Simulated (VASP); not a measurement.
# HgGe2Ru2 (I4/mmm) in VASP: single point with PBE

Aim: the single point of HgGe2Ru2 with PBE.

All numbers are computed with VASP 6.6.1; they aren't measurements. Logs are shortened: lines on timing, memory, paths and dates and some standing lists are left out, and cuts for length are marked.

**1. The cell of the first run**

It takes space group I4/mmm (No. 139, tetragonal). The conventional cell has a = 4.294 Å, b = 4.294 Å, c = 9.975 Å, α = 90.00°, β = 90.00°, γ = 90.00°. Ge (site symmetry 4mm) has 4 Ru at 2.48 Å and 1 Ge at 2.49 Å and 4 Hg at 3.28 Å within 3.3 Å. Within 3.3 Å of Ru (site symmetry -4m2) lie 4 Ge at 2.48 Å and 4 Ru at 3.04 Å and 4 Hg at 3.29 Å. Hg (site symmetry 4/mmm) has 10 Ge at 3.28 to 3.74 Å and 8 Ru at 3.29 Å and 4 Hg at 4.29 Å within 4.3 Å.

**2. Single point, PBE**

The input, INCAR:

```
PREC = Accurate ; ENCUT = 500
EDIFF = 1E-6 ; ISMEAR = 1
SIGMA = 0.0321 ; LREAL = F
LASPH = T ; NELM = 120
ALGO = Normal ; ISIF = 2
LWAVE = F ; LCHARG = F
GGA = PE ; NBANDS = 42
GGA_COMPAT = F
```

The input, KPOINTS:

```
regular mesh
0
Gamma
  7 7 7
```

The input, POSCAR:

```
HgGe2Ru2
1.0
    0.0000000000      4.2943800000      0.0000000000
    4.2943800000      0.0000000000      0.0000000000
    2.1471900000      2.1471900000     -4.9876320000
Ge Ru Hg
2 2 1
Direct
    0.3750000000      0.3750000000      0.2500000000
    0.6250000000      0.6250000000      0.7500000000
    0.7500000000      0.2500000000      0.5000000000
    0.2500000000      0.7500000000      0.5000000000
    0.0000000000      0.0000000000      0.0000000000
```

Potentials or basis: VASP PAW PBE potentials, release 64 (Ge_d, Ru_pv, Hg).

Run with:

```sh
cat potpaw_PBE.64/Ge_d/POTCAR potpaw_PBE.64/Ru_pv/POTCAR potpaw_PBE.64/Hg/POTCAR > POTCAR
mpirun -np 1 vasp_std > vasp.out
```

OUTCAR:

```text
PREC = Accurate
   ENCUT = 500
   EDIFF = 1E-6
   ISMEAR = 1
   LREAL = F
   LASPH = T
   NELM = 120
   ISIF = 2
   GGA = PE

 ion  position               nearest neighbor table
   1  0.375  0.375  0.250-   3 2.48   4 2.48   4 2.48   3 2.48   2 2.49   5 3.28   5 3.28   5 3.28
                             5 3.28
   2  0.625  0.625  0.750-   4 2.48   3 2.48   3 2.48   4 2.48   1 2.49   5 3.28   5 3.28   5 3.28
                             5 3.28
   3  0.750  0.250  0.500-   1 2.48   1 2.48   2 2.48   2 2.48   4 3.04   4 3.04   4 3.04   4 3.04
                             5 3.29   5 3.29   5 3.29   5 3.29
   4  0.250  0.750  0.500-   1 2.48   1 2.48   2 2.48   2 2.48   3 3.04   3 3.04   3 3.04   3 3.04
                             5 3.29   5 3.29   5 3.29   5 3.29
   5  0.000  0.000  0.000-   2 3.28   2 3.28   2 3.28   1 3.28   2 3.28   1 3.28   1 3.28   1 3.28
                             4 3.29   3 3.29   4 3.29   3 3.29   3 3.29   4 3.29   4 3.29   3 3.29

  LATTYP: Found a body centered tetragonal cell.
 ALAT       =     4.2943800000
 C/A-ratio  =     2.3228647674

  Lattice vectors:

 A1 = (  -2.1471900000,   2.1471900000,   4.9876320000)
 A2 = (   2.1471900000,  -2.1471900000,   4.9876320000)
 A3 = (   2.1471900000,   2.1471900000,  -4.9876320000)

Analysis of symmetry for initial positions (statically):
=====================================================================
 Subroutine PRICEL returns:
 Original cell was already a primitive cell.

 Routine SETGRP: Setting up the symmetry group for a
 body centered tetragonal supercell.

 Subroutine GETGRP returns: Found 16 space group operations
 (whereof 16 operations were pure point group operations)
 out of a pool of 16 trial point group operations.

The static configuration has the point symmetry D_4h.

Analysis of symmetry for dynamics (positions and initial velocities):
=====================================================================
 Subroutine PRICEL returns:
 Original cell was already a primitive cell.

 Routine SETGRP: Setting up the symmetry group for a
 body centered tetragonal supercell.

 Subroutine GETGRP returns: Found 16 space group operations
 (whereof 16 operations were pure point group operations)
 out of a pool of 16 trial point group operations.

The dynamic configuration has the point symmetry D_4h.

 Subroutine INISYM returns: Found 16 space group operations
 (whereof 16 operations are pure point group operations),
 and found     1 'primitive' translations

----------------------------------------------------------------------------------------

                                     Primitive cell

  volume of cell :      91.9804

  direct lattice vectors                    reciprocal lattice vectors
     0.000000000  4.294380000  0.000000000     0.000000000  0.232862485  0.100247973
     4.294380000  0.000000000  0.000000000     0.232862485  0.000000000  0.100247973
     2.147190000  2.147190000 -4.987632000     0.000000000  0.000000000 -0.200495947

  length of vectors
     4.294380000  4.294380000  5.839291289     0.253524345  0.253524345  0.200495947

  position of ions in fractional coordinates (direct lattice)
     0.375000000  0.375000000  0.250000000
     0.625000000  0.625000000  0.750000000
     0.750000000  0.250000000  0.500000000
     0.250000000  0.750000000  0.500000000
     0.000000000  0.000000000  0.000000000

  ion indices of the primitive-cell ions
   primitive index   ion index
                 1           1
                 2           2
                 3           3
                 4           4
                 5           5

----------------------------------------------------------------------------------------

 KPOINTS: regular mesh

Automatic generation of k-mesh.
 Grid dimensions read from file:
 generate k-points for:    7    7    7

 Generating k-lattice:

  Cartesian coordinates                     Fractional coordinates (reciprocal lattice)
     0.000000000  0.033266069  0.014321139     0.142857143  0.000000000  0.000000000
     0.033266069  0.000000000  0.014321139     0.000000000  0.142857143  0.000000000
     0.000000000  0.000000000 -0.028642278     0.000000000  0.000000000  0.142857143

  Length of vectors
     0.036217764  0.036217764  0.028642278

  Shift w.r.t. Gamma in fractional coordinates (k-lattice)
     0.000000000  0.000000000  0.000000000

 Subroutine IBZKPT returns following result:
 ===========================================

 Found     40 irreducible k-points:

 Following reciprocal coordinates:
            Coordinates               Weight
  0.000000  0.000000  0.000000      1.000000
  0.142857  0.000000  0.000000      8.000000
  0.285714  0.000000  0.000000      8.000000
  0.428571  0.000000  0.000000      8.000000
  0.142857  0.142857  0.000000      8.000000
  0.285714  0.142857  0.000000     16.000000
[... 16 lines left out ...]
  0.285714  0.285714  0.142857      8.000000
  0.428571  0.285714  0.142857     16.000000
 [... further k-points ...]
   k-points           NKPTS =     40   k-points in BZ     NKDIM =     40   number of bands    NBANDS=     42
   number of dos      NEDOS =    301   number of ions     NIONS =      5
   total plane-waves  NPLWV =  49152
   dimension x,y,z NGX =    32 NGY =   32 NGZ =   48
   dimension x,y,z NGXF=    64 NGYF=   64 NGZF=   96
   ions per type =               2   2   1
   NGX,Y,Z   is equivalent  to a cutoff of  12.39, 12.39, 13.67 a.u.
   NGXF,Y,Z  is equivalent  to a cutoff of  24.78, 24.78, 27.33 a.u.
 SYSTEM =  unknown system
   PREC   = accura    normal or accurate (medium, high low for compatibility)
   ISTART =      0    job   : 0-new  1-cont  2-samecut
   ICHARG =      2    charge: 1-file 2-atom 10-const
   ISPIN  =      1    spin polarized calculation?
   LNONCOLLINEAR =      F non collinear calculations
   LSORBIT =      F    spin-orbit coupling
   LASPH  =      T    aspherical Exc in radial PAW
   ENCUT  =  500.0 eV  36.75 Ry    6.06 a.u.   7.83  7.83 10.65*2*pi/ulx,y,z
   NELM   =    120;   NELMIN=  2; NELMDL= -5     # of ELM steps
   EDIFF  = 0.1E-05   stopping-criterion for ELM
   LREAL  =      F    real-space projection
   EDIFFG = 0.1E-04   stopping-criterion for IOM
   NSW    =      0    number of steps for IOM
   IBRION =     -1    ionic relax: 0-MD 1-quasi-New 2-CG
   NFREE  =      0    steps in history (QN), initial steepest desc. (CG)
   ISIF   =      2    stress and relaxation
   ISYM   =      2    0-nonsym 1-usesym 2-fastsym
   POTIM  = 0.5000    time-step for ionic-motion
   TEBEG  =    0.0;   TEEND  =   0.0 temperature during run
   PSTRESS=    0.0 pullay stress
   NELECT =      68.0000    total number of electrons
   NUPDOWN=      -1.0000    fix difference up-down
   EMIN   =  10.00;   EMAX   =-10.00  energy-range for DOS
   EFERMI =   0.00;   METHOD = LEGACY
   ISMEAR =     1;   SIGMA  =   0.03  broadening in eV -4-tet -1-fermi 0-gaus
   EFERMI_NEDOS =   21; number of points for ismear=-14 and -15
   IALGO  =     38    algorithm
   IMIX   =      4    mixing-type and parameters
     AMIX     =   0.40;   BMIX     =  1.00
     AMIX_MAG =   1.60;   BMIX_MAG =  1.00
  volume/ion in A,a.u.               =      18.40       124.14
  Fermi-wavevector in a.u.,A,eV,Ry     =   1.480287  2.797337 29.813774  2.191251
  Thomas-Fermi vector in A             =   2.594340
   LORBIT       =      0    0 simple, 1 ext, 2 COOP (PROOUT), +10 PAW based schemes
   GGA     = PE    functional components
   LHFCALC =     F    Hartree Fock is set to
   AEXX    =    0.0000 exact exchange contribution
   IVDW    =     0    specifies the selected vdW correction
   LEPSILON=     F    determine dielectric tensor
   LRPA    =     F    only Hartree local field effects (RPA)
 non-spin polarized calculation
 Methfessel and Paxton  Order N= 1 SIGMA  =   0.03
  energy-cutoff  :      500.00
  volume of cell :       91.98
 maximum number of plane-waves:      2350
   NGX = 15   NGY = 15   NGZ = 21

 number of electron      68.0000008 magnetization

 Free energy of the ion-electron system (eV)
  ---------------------------------------------------
  ext. energy  EPLUGINS =         0.00000000
  ---------------------------------------------------
  free energy    TOTEN  =       -27.28990165 eV

  energy without entropy =      -27.28986416  energy(sigma->0) =      -27.28988915

 E-fermi :   6.7491     XC(G=0): -11.7694

 val. band max:        6.7321316186   @ k =   0.0000   0.0000   0.4286
 cond. band min:       6.8397038933   @ k =   0.4286   0.4286   0.1429
 fundamental gap:      0.1075722747
 Fermi energy:         6.7491262041

 k-point     1 :       0.0000    0.0000    0.0000
  band No.  band energies     occupation
      1     -35.4707      2.00000
      2     -35.4707      2.00000
      3     -35.3174      2.00000
      4     -35.3174      2.00000
      5     -35.2795      2.00000
      6     -35.2451      2.00000
[... 34 lines left out ...]
     41      12.1241      0.00000
     42      13.2735      0.00000

 k-point     2 :       0.1429    0.0000    0.0000
  band No.  band energies     occupation
      1     -35.4638      2.00000
      2     -35.4632      2.00000
      3     -35.3257      2.00000
      4     -35.3250      2.00000
      5     -35.2777      2.00000
      6     -35.2466      2.00000
[... 34 lines left out ...]
     41      12.4126      0.00000
     42      13.1435      0.00000

 k-point     3 :       0.2857    0.0000    0.0000
  band No.  band energies     occupation
      1     -35.4440      2.00000
      2     -35.4421      2.00000
      3     -35.3485      2.00000
      4     -35.3465      2.00000
      5     -35.2727      2.00000
      6     -35.2512      2.00000
[... 34 lines left out ...]
     41      12.4170      0.00000
     42      12.4958      0.00000

 k-point     4 :       0.4286    0.0000    0.0000
  band No.  band energies     occupation
      1     -35.4145      2.00000
      2     -35.4115      2.00000
      3     -35.3804      2.00000
      4     -35.3773      2.00000
      5     -35.2655      2.00000
      6     -35.2579      2.00000
[... 844 lines left out ...]
     41      12.5006      0.00000
     42      13.2096      0.00000

 k-point    23 :       0.2857    0.2857    0.1429
  band No.  band energies     occupation
      1     -35.4834      2.00000
      2     -35.4243      2.00000
      3     -35.3683      2.00000
      4     -35.3082      2.00000
      5     -35.2682      2.00000
      6     -35.2548      2.00000
[... 34 lines left out ...]
     41      12.7864      0.00000
     42      14.3394      0.00000

 k-point    24 :       0.4286    0.2857    0.1429
  band No.  band energies     occupation
      1     -35.4791      2.00000
      2     -35.4581      2.00000
      3     -35.3351      2.00000
      4     -35.3137      2.00000
      5     -35.2637      2.00000
      6     -35.2589      2.00000
[... 34 lines left out ...]
     41      12.8534      0.00000
     42      14.0784      0.00000

 [... further k-points ...]
[... 5 lines left out ...]
  --------------------------------------------------------------------------------------
  -------------------------------------------------------------------------------------
  Total       -2.1396033     -2.1396033     -4.1846257      0.0000000      0.0000000     -0.0000000
  in kB      -37.2690646    -37.2690646    -72.8906556      0.0000000      0.0000000     -0.0000000
  external PRESSURE =     -49.1429283 kB  Pullay stress =       0.0000000 kB

 VOLUME and BASIS-vectors are now :
 -----------------------------------------------------------------------------
  energy-cutoff  :      500.00
  volume of cell :       91.98
      direct lattice vectors                 reciprocal lattice vectors
     0.000000000  4.294380000  0.000000000     0.000000000  0.232862485  0.100247973
     4.294380000  0.000000000  0.000000000     0.232862485  0.000000000  0.100247973
     2.147190000  2.147190000 -4.987632000     0.000000000  0.000000000 -0.200495947

 POSITION                                       TOTAL-FORCE (eV/Angst)
 -----------------------------------------------------------------------------------
      2.14719      2.14719     -1.24691         0.000000      0.000000     -0.477064
      4.29438      4.29438     -3.74072        -0.000000     -0.000000      0.477064
      2.14719      4.29438     -2.49382        -0.000000     -0.000000     -0.000000
      4.29438      2.14719     -2.49382         0.000000      0.000000     -0.000000
      0.00000      0.00000      0.00000         0.000000      0.000000     -0.000000
 -----------------------------------------------------------------------------------
    total drift:                               -0.000000     -0.000000     -0.000000

  FREE ENERGIE OF THE ION-ELECTRON SYSTEM (eV)
  ---------------------------------------------------
  free  energy   TOTEN  =       -27.2899016464 eV

  energy  without entropy=      -27.2898641564  energy(sigma->0) =      -27.28988915
```

It took 88 s on 1 thread of Intel Xeon (Emerald Rapids), shared host; peak memory 0.3 GiB.

Results:

```
Free energy            : -27.2899 eV
Pressure               : -4.9 GPa
Largest force          : 0.477 eV/Å
Band gap on the k mesh : zero (bands 34 and 35 overlap by 1.37 eV)
```

Forces on the atoms (eV/Å):
```
Ge   0.000  0.000 -0.477
Ge   0.000  0.000  0.477
Ru   0.000  0.000  0.000
Ru   0.000  0.000  0.000
Hg   0.000  0.000  0.000
```

Stress tensor (GPa, compression positive):
```
-3.73  0.00  0.00
 0.00 -3.73  0.00
 0.00  0.00 -7.29
```

Caveat: the cell stands under tension; spin-orbit coupling is left out, which moves the levels of the heavy elements.

The gap in the log of VASP goes by the Fermi energy; the results here count the filled bands.